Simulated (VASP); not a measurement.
Here is a VASP 6.6.1 calculation.

Contents of INCAR:

```
SYSTEM = Si
ALGO = Normal
EDIFF = 1E-7
ENCUT = 520
GGA = PE
ISIF = 2
ISMEAR = 0
LASPH = .True.
LCHARG = .True.
LELF = .True.
LREAL = .False.
LVHAR = .True.
LWAVE = .False.
NBANDS = 16
NELM = 80
PREC = Accurate
SIGMA = 0.1
```

File KPOINTS:

```
k-points
0
Gamma
  10 10 18
  0 0 0
```

File POSCAR:

```
Si
1.0
    4.9226227978      0.0000000000      0.0000000000
    0.0000000000      4.9226227978      0.0000000000
    0.0000000000      0.0000000000      2.5534993469
Si
4
Direct
    0.0000000000      0.0000000000      0.5000000000
    0.5000000000      0.5000000000      0.0000000000
    0.5000000000      0.0000000000      0.0000000000
    0.0000000000      0.5000000000      0.0000000000
```

Potentials or basis: VASP PAW PBE potentials, release 64 (Si).

Command:

```console
$ cat potpaw_PBE.64/Si/POTCAR > POTCAR
$ mpirun -np 1 vasp_std > vasp.out
```

Task: Predict the band gap on the k mesh.

Result: Zero (bands 8 and 9 overlap by 3.04 eV).

Task: What does it give for the pressure?

Result: -0.1 GPa.

Time and hardware: the PBE single point behind this (4 atoms in its input) took 2.2 min of wall time on one MPI rank of Intel Xeon Platinum 8259CL (Skylake/Cascade Lake). The host was shared with other jobs.
